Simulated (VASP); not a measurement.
# NaCl (P6_3/mmc) in VASP: single point with PBE

Aim: the single point of NaCl with PBE.

Everything below comes from runs of VASP 6.6.1. Logs are shortened: lines on timing, memory, paths and dates and some standing lists are left out, and cuts for length are marked.

## Step 1: The cell of the first run

The structure is hexagonal, space group P6_3/mmc (No. 194). The conventional cell has a = 3.892 Å, b = 3.892 Å, c = 6.737 Å, α = 90.00°, β = 90.00°, γ = 120.00°. Within 3.7 Å of Na (site symmetry -3m) lie 6 Cl at 2.81 Å and 2 Na at 3.37 Å. Cl (site symmetry -6m2) has 6 Na at 2.81 Å within 3.7 Å.

## Step 2: Single point, PBE

INCAR reads:

```
PREC     = Accurate       # precision mode
ENCUT    = 500            # plane-wave cutoff, eV
EDIFF    = 1E-6           # SCF threshold, eV
ISMEAR   = 0              # smearing method
SIGMA    = 0.01           # smearing width, eV
LREAL    = False          # projectors in reciprocal space
LASPH    = True           # aspherical terms in the spheres
NELM     = 120            # most SCF steps
ALGO     = Normal         # electronic algorithm
ISIF     = 2              # what is computed and relaxed
LWAVE    = False          # write WAVECAR
LCHARG   = False          # write CHGCAR
GGA      = PE             # functional
NBANDS   = 22             # bands
GGA_COMPAT= False
```

KPOINTS reads:

```
Automatic mesh
0
Gamma
  6 6 2
```

POSCAR reads:

```
NaCl
1.0
    3.8922715556      0.0000000000      0.0000000000
   -1.9461357778      3.3708060456      0.0000000000
    0.0000000000      0.0000000000      6.7368164829
Na Cl
2 2
Direct
    0.0000000000      0.0000000000      0.0000000000
    0.0000000000      0.0000000000      0.5000000000
    0.3333333333      0.6666666667      0.2500000000
    0.6666666667      0.3333333333      0.7500000000
```

Potentials or basis: VASP PAW PBE potentials, release 64 (Na_pv, Cl).

Started as:

```sh
$ cat potpaw_PBE.64/Na_pv/POTCAR potpaw_PBE.64/Cl/POTCAR > POTCAR
$ mpirun -np 1 vasp_std > vasp.out
```

OUTCAR:

```text
PREC = Accurate
   ENCUT = 500
   EDIFF = 1E-6
   ISMEAR = 0
   LREAL = False
   LASPH = True
   NELM = 120
   ISIF = 2
   GGA = PE

 ion  position               nearest neighbor table
   1  0.000  0.000  0.000-
   2  0.000  0.000  0.500-
   3  0.333  0.667  0.250-
   4  0.667  0.333  0.750-

  LATTYP: Found a hexagonal cell.
 ALAT       =     3.8922715556
 C/A-ratio  =     1.7308187229

  Lattice vectors:

 A1 = (   3.8922715556,   0.0000000000,   0.0000000000)
 A2 = (  -1.9461357778,   3.3708060456,   0.0000000000)
 A3 = (   0.0000000000,   0.0000000000,   6.7368164829)

Analysis of symmetry for initial positions (statically):
=====================================================================
 Subroutine PRICEL returns:
 Original cell was already a primitive cell.

 Routine SETGRP: Setting up the symmetry group for a
 hexagonal supercell.

 Subroutine GETGRP returns: Found 24 space group operations
 (whereof 12 operations were pure point group operations)
 out of a pool of 24 trial point group operations.

The static configuration has the point symmetry D_3d.
 The point group associated with its full space group is D_6h.

Analysis of symmetry for dynamics (positions and initial velocities):
=====================================================================
 Subroutine PRICEL returns:
 Original cell was already a primitive cell.

 Routine SETGRP: Setting up the symmetry group for a
 hexagonal supercell.

 Subroutine GETGRP returns: Found 24 space group operations
 (whereof 12 operations were pure point group operations)
 out of a pool of 24 trial point group operations.

The dynamic configuration has the point symmetry D_3d.
 The point group associated with its full space group is D_6h.

 Subroutine INISYM returns: Found 24 space group operations
 (whereof 12 operations are pure point group operations),
 and found     1 'primitive' translations

----------------------------------------------------------------------------------------

                                     Primitive cell

  volume of cell :      88.3877

  direct lattice vectors                    reciprocal lattice vectors
     3.892271556  0.000000000  0.000000000     0.256919381  0.148332474  0.000000000
[... 73 lines left out ...]
   ISPIN  =      1    spin polarized calculation?
   LNONCOLLINEAR =      F non collinear calculations
   LSORBIT =      F    spin-orbit coupling
   LASPH  =      T    aspherical Exc in radial PAW
   ENCUT  =  500.0 eV  36.75 Ry    6.06 a.u.   7.10  7.10 12.28*2*pi/ulx,y,z
   NELM   =    120;   NELMIN=  2; NELMDL= -5     # of ELM steps
   EDIFF  = 0.1E-05   stopping-criterion for ELM
   LREAL  =      F    real-space projection
   EDIFFG = 0.1E-04   stopping-criterion for IOM
   NSW    =      0    number of steps for IOM
   IBRION =     -1    ionic relax: 0-MD 1-quasi-New 2-CG
   NFREE  =      0    steps in history (QN), initial steepest desc. (CG)
   ISIF   =      2    stress and relaxation
   ISYM   =      2    0-nonsym 1-usesym 2-fastsym
   POTIM  = 0.5000    time-step for ionic-motion
   TEBEG  =    0.0;   TEEND  =   0.0 temperature during run
   PSTRESS=    0.0 pullay stress
   NELECT =      28.0000    total number of electrons
   NUPDOWN=      -1.0000    fix difference up-down
   EMIN   =  10.00;   EMAX   =-10.00  energy-range for DOS
   EFERMI =   0.00;   METHOD = LEGACY
   ISMEAR =     0;   SIGMA  =   0.01  broadening in eV -4-tet -1-fermi 0-gaus
   EFERMI_NEDOS =   21; number of points for ismear=-14 and -15
   IALGO  =     38    algorithm
   IMIX   =      4    mixing-type and parameters
     AMIX     =   0.40;   BMIX     =  1.00
     AMIX_MAG =   1.60;   BMIX_MAG =  1.00
  volume/ion in A,a.u.               =      22.10       149.12
  Fermi-wavevector in a.u.,A,eV,Ry     =   1.115999  2.108931 16.945414  1.245453
  Thomas-Fermi vector in A             =   2.252608
   LORBIT       =      0    0 simple, 1 ext, 2 COOP (PROOUT), +10 PAW based schemes
   GGA     = PE    functional components
   LHFCALC =     F    Hartree Fock is set to
   AEXX    =    0.0000 exact exchange contribution
   IVDW    =     0    specifies the selected vdW correction
   LEPSILON=     F    determine dielectric tensor
   LRPA    =     F    only Hartree local field effects (RPA)
 non-spin polarized calculation
 Gauss-broadening in eV      SIGMA  =   0.01
  energy-cutoff  :      500.00
  volume of cell :       88.39
 maximum number of plane-waves:      2277
   NGX = 15   NGY = 15   NGZ = 25

 number of electron      27.9999992 magnetization

 Free energy of the ion-electron system (eV)
  ---------------------------------------------------
  ext. energy  EPLUGINS =         0.00000000
  ---------------------------------------------------
  free energy    TOTEN  =       -13.43745833 eV

  energy without entropy =      -13.43745833  energy(sigma->0) =      -13.43745833

 E-fermi :  -0.4769     XC(G=0):  -8.2246

 val. band max:       -0.5633740049   @ k =   0.0000   0.0000   0.0000
 cond. band min:       4.5079159764   @ k =   0.0000   0.0000   0.0000
 fundamental gap:      5.0712899812
 Fermi energy:        -0.4769307398

 k-point     1 :       0.0000    0.0000    0.0000
  band No.  band energies     occupation
      1     -21.5618      2.00000
      2     -21.5075      2.00000
      3     -21.5075      2.00000
      4     -21.5010      2.00000
      5     -21.5010      2.00000
      6     -21.4958      2.00000
[... 339 lines left out ...]
     21      10.9001      0.00000
     22      10.9001      0.00000

------------------------ aborting loop because EDIFF is reached ----------------------------------------

  FORCE on cell =-STRESS in cart. coord.  units (eV):
  Direction    XX          YY          ZZ          XY          YZ          ZX
  --------------------------------------------------------------------------------------
  -------------------------------------------------------------------------------------
  Total        0.6529413      0.6529413      0.6935412      0.0000000      0.0000000     -0.0000000
  in kB       11.8356767     11.8356767     12.5716201      0.0000000      0.0000000     -0.0000000
  external PRESSURE =      12.0809911 kB  Pullay stress =       0.0000000 kB

 VOLUME and BASIS-vectors are now :
 -----------------------------------------------------------------------------
  energy-cutoff  :      500.00
  volume of cell :       88.39
      direct lattice vectors                 reciprocal lattice vectors
     3.892271556  0.000000000  0.000000000     0.256919381  0.148332474  0.000000000
    -1.946135778  3.370806046  0.000000000     0.000000000  0.296664948  0.000000000
     0.000000000  0.000000000  6.736816483     0.000000000  0.000000000  0.148438065

 POSITION                                       TOTAL-FORCE (eV/Angst)
 -----------------------------------------------------------------------------------
      0.00000      0.00000      0.00000        -0.000000      0.000000      0.000000
      0.00000      0.00000      3.36841        -0.000000      0.000000      0.000000
     -0.00000      2.24720      1.68420         0.000000      0.000000     -0.000000
      1.94614      1.12360      5.05261         0.000000     -0.000000      0.000000
 -----------------------------------------------------------------------------------
    total drift:                                0.000000     -0.000000      0.000000

  FREE ENERGIE OF THE ION-ELECTRON SYSTEM (eV)
  ---------------------------------------------------
  free  energy   TOTEN  =       -13.4374583309 eV

  energy  without entropy=      -13.4374583309  energy(sigma->0) =      -13.43745833
```

stdout:

```text
POSCAR found type information on POSCAR NaCl
 POSCAR found :  2 types and       4 ions
 scaLAPACK will be used
 LDA part: xc-table for (Slater+PW92), standard interpolation
 POSCAR, INCAR and KPOINTS ok, starting setup
 FFT: planning ... GRIDC
 FFT: planning ... GRID_SOFT
 FFT: planning ... GRID
 WAVECAR not read
 entering main loop
```

Run time: 17 s. Hardware: 1 thread of Intel Xeon Platinum 8375C at 2.90GHz (Ice Lake), shared host; peak memory 0.18 GiB.

What came out:

| Property | Result |
| --- | --- |
| Free energy | -13.4375 eV |
| Pressure | 1.2 GPa |
| Band gap on the k mesh | 5.07 eV |

Caveat: the k points lie up to 0.47 Å⁻¹ apart.
